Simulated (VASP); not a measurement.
# HCl (Imm2) in VASP: single point with PBEsol

Aim: the single point of HCl with PBEsol.

Program: VASP 6.6.1. These are calculated values, not measurements. Logs are shortened: lines on timing, memory, paths and dates and some standing lists are left out, and cuts for length are marked.

## (1) The cell of the first run

Symmetry: Imm2, No. 44, orthorhombic system. Conventional cell: a = 3.929 Å, b = 3.941 Å, c = 5.256 Å, α = 90.00°, β = 90.00°, γ = 90.00°. H (site symmetry mm2) has 1 Cl at 1.30 Å within 1.7 Å. Within 1.7 Å of Cl (site symmetry mm2) lie 1 H at 1.30 Å.

## (2) Single point, PBEsol

INCAR reads:

```
SYSTEM = HCl
  PREC = Accurate
  ENCUT = 910
  EDIFF = 1E-6
  ISMEAR = 0
  SIGMA = 0.02
  LREAL = .FALSE.
  LASPH = .TRUE.
  NELM = 120
  ALGO = Normal
  ISIF = 2
  LWAVE = .FALSE.
  LCHARG = .FALSE.
  GGA = PS
  NBANDS = 11
  GGA_COMPAT = .FALSE.
```

KPOINTS reads:

```
regular mesh
0
G
  8 8 8
  0 0 0
```

POSCAR reads:

```
HCl
1.0
   -1.9644076215      1.9706175725      2.6281560962
    1.9644076215     -1.9706175725      2.6281560962
    1.9644076215      1.9706175725     -2.6281560962
H Cl
1 1
Direct
    0.7104031446      0.7104031446      0.0000000000
    0.9575968554      0.9575968554      0.0000000000
```

Potentials or basis: VASP PAW PBE potentials, release 64 (H_h, Cl).

Started as:

```console
$ cat potpaw_PBE.64/H_h/POTCAR potpaw_PBE.64/Cl/POTCAR > POTCAR
$ mpirun -np 1 vasp_std > vasp.out
```

OUTCAR:

```text
SYSTEM = HCl
   PREC = Accurate
   ENCUT = 910
   EDIFF = 1E-6
   ISMEAR = 0
   LREAL = .FALSE.
   LASPH = .TRUE.
   NELM = 120
   ISIF = 2
   GGA = PS

 ion  position               nearest neighbor table
   1  0.710  0.710  0.000-   2 1.30
   2  0.958  0.958  0.000-   1 1.30

  LATTYP: Found a body centered orthorhombic cell.
 ALAT       =     3.9288152430
 B/A-ratio  =     1.0031612334
 C/A-ratio  =     1.3378873445

  Lattice vectors:

 A1 = (  -1.9644076215,   1.9706175725,   2.6281560962)
 A2 = (   1.9644076215,  -1.9706175725,   2.6281560962)
 A3 = (   1.9644076215,   1.9706175725,  -2.6281560962)

Analysis of symmetry for initial positions (statically):
=====================================================================
 Subroutine PRICEL returns:
 Original cell was already a primitive cell.

 Routine SETGRP: Setting up the symmetry group for a
 body centered orthorhombic supercell.

 Subroutine GETGRP returns: Found  4 space group operations
 (whereof  4 operations were pure point group operations)
 out of a pool of  8 trial point group operations.

The static configuration has the point symmetry C_2v.

Analysis of symmetry for dynamics (positions and initial velocities):
=====================================================================
 Subroutine PRICEL returns:
 Original cell was already a primitive cell.

 Routine SETGRP: Setting up the symmetry group for a
 body centered orthorhombic supercell.

 Subroutine GETGRP returns: Found  4 space group operations
 (whereof  4 operations were pure point group operations)
 out of a pool of  8 trial point group operations.

The dynamic configuration has the point symmetry C_2v.

 Subroutine INISYM returns: Found  4 space group operations
 (whereof  4 operations are pure point group operations),
 and found     1 'primitive' translations

----------------------------------------------------------------------------------------

                                     Primitive cell

  volume of cell :      40.6954

  direct lattice vectors                    reciprocal lattice vectors
    -1.964407621  1.970617572  2.628156096     0.000000000  0.253727566  0.190247452
     1.964407621 -1.970617572  2.628156096     0.254529658  0.000000000  0.190247452
     1.964407621  1.970617572 -2.628156096     0.254529658  0.253727566  0.000000000

  length of vectors
     3.827458084  3.827458084  3.827458084     0.317130526  0.317772623  0.359392577

  position of ions in fractional coordinates (direct lattice)
     0.710403145  0.710403145  0.000000000
     0.957596855  0.957596855  0.000000000

  ion indices of the primitive-cell ions
   primitive index   ion index
                 1           1
                 2           2

----------------------------------------------------------------------------------------

 KPOINTS: regular mesh

Automatic generation of k-mesh.
 Grid dimensions read from file:
 generate k-points for:    8    8    8

 Generating k-lattice:

  Cartesian coordinates                     Fractional coordinates (reciprocal lattice)
     0.000000000  0.031715946  0.023780931     0.125000000  0.000000000  0.000000000
     0.031816207  0.000000000  0.023780931     0.000000000  0.125000000  0.000000000
     0.031816207  0.031715946  0.000000000     0.000000000  0.000000000  0.125000000

  Length of vectors
     0.039641316  0.039721578  0.044924072

  Shift w.r.t. Gamma in fractional coordinates (k-lattice)
     0.000000000  0.000000000  0.000000000

 Subroutine IBZKPT returns following result:
 ===========================================

 Found     95 irreducible k-points:

 Following reciprocal coordinates:
            Coordinates               Weight
  0.000000  0.000000  0.000000      1.000000
  0.125000  0.000000  0.000000      4.000000
  0.250000  0.000000  0.000000      4.000000
  0.375000  0.000000  0.000000      4.000000
  0.500000  0.000000  0.000000      2.000000
  0.000000  0.125000 -0.000000      4.000000
[... 16 lines left out ...]
  0.125000  0.375000  0.000000      8.000000
  0.250000  0.375000  0.000000      8.000000
 [... further k-points ...]
   k-points           NKPTS =     95   k-points in BZ     NKDIM =     95   number of bands    NBANDS=     11
   number of dos      NEDOS =    301   number of ions     NIONS =      2
   total plane-waves  NPLWV =  64000
   dimension x,y,z NGX =    40 NGY =   40 NGZ =   40
   dimension x,y,z NGXF=    80 NGYF=   80 NGZF=   80
   ions per type =               1   1
   NGX,Y,Z   is equivalent  to a cutoff of  17.37, 17.37, 17.37 a.u.
   NGXF,Y,Z  is equivalent  to a cutoff of  34.75, 34.75, 34.75 a.u.
 SYSTEM =  HCl
   PREC   = accura    normal or accurate (medium, high low for compatibility)
   ISTART =      0    job   : 0-new  1-cont  2-samecut
   ICHARG =      2    charge: 1-file 2-atom 10-const
   ISPIN  =      1    spin polarized calculation?
   LNONCOLLINEAR =      F non collinear calculations
   LSORBIT =      F    spin-orbit coupling
   LASPH  =      T    aspherical Exc in radial PAW
   ENCUT  =  910.0 eV  66.88 Ry    8.18 a.u.   9.41  9.41  9.41*2*pi/ulx,y,z
   NELM   =    120;   NELMIN=  2; NELMDL= -5     # of ELM steps
   EDIFF  = 0.1E-05   stopping-criterion for ELM
   LREAL  =      F    real-space projection
   EDIFFG = 0.1E-04   stopping-criterion for IOM
   NSW    =      0    number of steps for IOM
   IBRION =     -1    ionic relax: 0-MD 1-quasi-New 2-CG
   NFREE  =      0    steps in history (QN), initial steepest desc. (CG)
   ISIF   =      2    stress and relaxation
   ISYM   =      2    0-nonsym 1-usesym 2-fastsym
   POTIM  = 0.5000    time-step for ionic-motion
   TEBEG  =    0.0;   TEEND  =   0.0 temperature during run
   PSTRESS=    0.0 pullay stress
   NELECT =       8.0000    total number of electrons
   NUPDOWN=      -1.0000    fix difference up-down
   EMIN   =  10.00;   EMAX   =-10.00  energy-range for DOS
   EFERMI =   0.00;   METHOD = LEGACY
   ISMEAR =     0;   SIGMA  =   0.02  broadening in eV -4-tet -1-fermi 0-gaus
   EFERMI_NEDOS =   21; number of points for ismear=-14 and -15
   IALGO  =     38    algorithm
   IMIX   =      4    mixing-type and parameters
     AMIX     =   0.40;   BMIX     =  1.00
     AMIX_MAG =   1.60;   BMIX_MAG =  1.00
  volume/ion in A,a.u.               =      20.35       137.31
  Fermi-wavevector in a.u.,A,eV,Ry     =   0.951897  1.798824 12.328337  0.906107
  Thomas-Fermi vector in A             =   2.080409
   LORBIT       =      0    0 simple, 1 ext, 2 COOP (PROOUT), +10 PAW based schemes
   GGA     = PS    functional components
   LHFCALC =     F    Hartree Fock is set to
   AEXX    =    0.0000 exact exchange contribution
   IVDW    =     0    specifies the selected vdW correction
   LEPSILON=     F    determine dielectric tensor
   LRPA    =     F    only Hartree local field effects (RPA)
 non-spin polarized calculation
 Gauss-broadening in eV      SIGMA  =   0.02
  energy-cutoff  :      910.00
  volume of cell :       40.70
 maximum number of plane-waves:      2565
 NGX is ok and might be reduce to    40
   NGX = 19   NGY = 19   NGZ = 19

 number of electron       8.0000000 magnetization

 Free energy of the ion-electron system (eV)
  ---------------------------------------------------
  ext. energy  EPLUGINS =         0.00000000
  ---------------------------------------------------
  free energy    TOTEN  =        -6.17322007 eV

  energy without entropy =       -6.17322007  energy(sigma->0) =       -6.17322007

 E-fermi :  -2.3521     XC(G=0):  -7.2336

 val. band max:       -2.4400489518   @ k =   0.0000   0.0000   0.0000
 cond. band min:       2.6461465314   @ k =   0.0000   0.0000   0.0000
 fundamental gap:      5.0861954832
 Fermi energy:        -2.3521354370

 k-point     1 :       0.0000    0.0000    0.0000
  band No.  band energies     occupation
      1     -16.5440      2.00000
      2      -6.0755      2.00000
      3      -2.4473      2.00000
      4      -2.4400      2.00000
      5       2.6461      0.00000
      6       7.9454      0.00000
      7       9.3653      0.00000
      8       9.4035      0.00000
      9      10.9070      0.00000
     10      12.5184      0.00000
     11      14.3620      0.00000

 k-point     2 :       0.1250    0.0000    0.0000
  band No.  band energies     occupation
      1     -16.4987      2.00000
      2      -6.1919      2.00000
      3      -2.6692      2.00000
      4      -2.4843      2.00000
      5       3.0726      0.00000
      6       7.7387      0.00000
      7       9.1093      0.00000
      8       9.5589      0.00000
      9      10.8402      0.00000
     10      12.1749      0.00000
     11      14.7885      0.00000

 k-point     3 :       0.2500    0.0000    0.0000
  band No.  band energies     occupation
      1     -16.3858      2.00000
      2      -6.4889      2.00000
      3      -3.0733      2.00000
      4      -2.5875      2.00000
      5       3.9500      0.00000
      6       7.2496      0.00000
      7       8.6386      0.00000
      8       9.6209      0.00000
      9      11.3970      0.00000
     10      12.2820      0.00000
     11      13.7195      0.00000

 k-point     4 :       0.3750    0.0000    0.0000
  band No.  band energies     occupation
      1     -16.2673      2.00000
      2      -6.8043      2.00000
      3      -3.3611      2.00000
      4      -2.6858      2.00000
      5       4.6143      0.00000
      6       6.7576      0.00000
      7       8.6059      0.00000
      8       9.3441      0.00000
      9      12.4069      0.00000
     10      13.4251      0.00000
     11      13.5112      0.00000
[... 239 lines left out ...]
 k-point    22 :       0.0000    0.3750    0.0000
  band No.  band energies     occupation
      1     -16.2656      2.00000
      2      -6.8018      2.00000
      3      -3.3657      2.00000
      4      -2.6939      2.00000
      5       4.6172      0.00000
      6       6.7532      0.00000
      7       8.6202      0.00000
      8       9.3103      0.00000
      9      12.4292      0.00000
     10      13.4188      0.00000
     11      13.4871      0.00000

 k-point    23 :       0.1250    0.3750    0.0000
  band No.  band energies     occupation
      1     -16.2163      2.00000
      2      -6.8998      2.00000
      3      -3.3991      2.00000
      4      -2.8834      2.00000
      5       4.9150      0.00000
      6       6.7075      0.00000
      7       8.5239      0.00000
      8       9.0319      0.00000
      9      12.5894      0.00000
     10      14.1596      0.00000
     11      14.8580      0.00000

 k-point    24 :       0.2500    0.3750    0.0000
  band No.  band energies     occupation
      1     -16.1654      2.00000
      2      -6.8876      2.00000
      3      -3.5853      2.00000
      4      -3.1201      2.00000
      5       4.7639      0.00000
      6       7.2769      0.00000
      7       8.6648      0.00000
      8       8.8496      0.00000
      9      12.9929      0.00000
     10      13.5514      0.00000
     11      15.9915      0.00000

 [... further k-points ...]
[... 5 lines left out ...]
  --------------------------------------------------------------------------------------
  -------------------------------------------------------------------------------------
  Total       -0.0133120     -0.0194490     -0.1399966      0.0000000      0.0000000      0.0000000
  in kB       -0.5240952     -0.7657074     -5.5116670      0.0000000      0.0000000      0.0000000
  external PRESSURE =      -2.2671565 kB  Pullay stress =       0.0000000 kB

 VOLUME and BASIS-vectors are now :
 -----------------------------------------------------------------------------
  energy-cutoff  :      910.00
  volume of cell :       40.70
      direct lattice vectors                 reciprocal lattice vectors
    -1.964407621  1.970617572  2.628156096     0.000000000  0.253727566  0.190247452
     1.964407621 -1.970617572  2.628156096     0.254529658  0.000000000  0.190247452
     1.964407621  1.970617572 -2.628156096     0.254529658  0.253727566  0.000000000

 POSITION                                       TOTAL-FORCE (eV/Angst)
 -----------------------------------------------------------------------------------
      0.00000      0.00000      3.73410         0.000000     -0.000000      0.113104
      0.00000      0.00000      5.03343        -0.000000      0.000000     -0.113104
 -----------------------------------------------------------------------------------
    total drift:                               -0.000000     -0.000000      0.000054

  FREE ENERGIE OF THE ION-ELECTRON SYSTEM (eV)
  ---------------------------------------------------
  free  energy   TOTEN  =        -6.1732200685 eV

  energy  without entropy=       -6.1732200685  energy(sigma->0) =       -6.17322007
```

Run time: 91 s. Hardware: 1 thread of Intel Xeon Platinum 8259CL at 2.50GHz (Skylake/Cascade Lake), shared host; peak memory 0.27 GiB.

Results:

```
Free energy            : -6.1732 eV
Pressure               : -0.2 GPa
Largest force          : 0.113 eV/Å
Band gap on the k mesh : 5.09 eV, direct
```

Forces on the atoms (eV/Å):
```
H    0.000  0.000  0.113
Cl   0.000  0.000 -0.113
```

Stress tensor (GPa, compression positive):
```
-0.05  0.00  0.00
 0.00 -0.08  0.00
 0.00  0.00 -0.55
```

Levels at points of the mesh, in eV from the valence-band top:
| k point | band 2 | band 3 | band 4 | band 5 | band 6 | band 7 |
| --- | --- | --- | --- | --- | --- | --- |
| (0.00, 0.00, 0.00) | -3.64 | -0.01 | 0.00 | 5.09 | 10.39 | 11.81 |
| (0.50, 0.00, 0.00) | -4.50 | -1.02 | -0.29 | 7.26 | 9.00 | 11.16 |
| (0.00, 0.50, 0.00) | -4.50 | -1.02 | -0.29 | 7.26 | 8.99 | 11.17 |
| (0.50, 0.50, 0.00) | -4.18 | -1.72 | -0.45 | 5.91 | 9.14 | 12.69 |
| (0.50, 0.50, 0.50) | -4.97 | -0.76 | -0.75 | 5.57 | 9.63 | 12.59 |

Caveat: the PAW data sets were made with another functional, which shifts forces and pressure a little. A k mesh can miss the band edges.
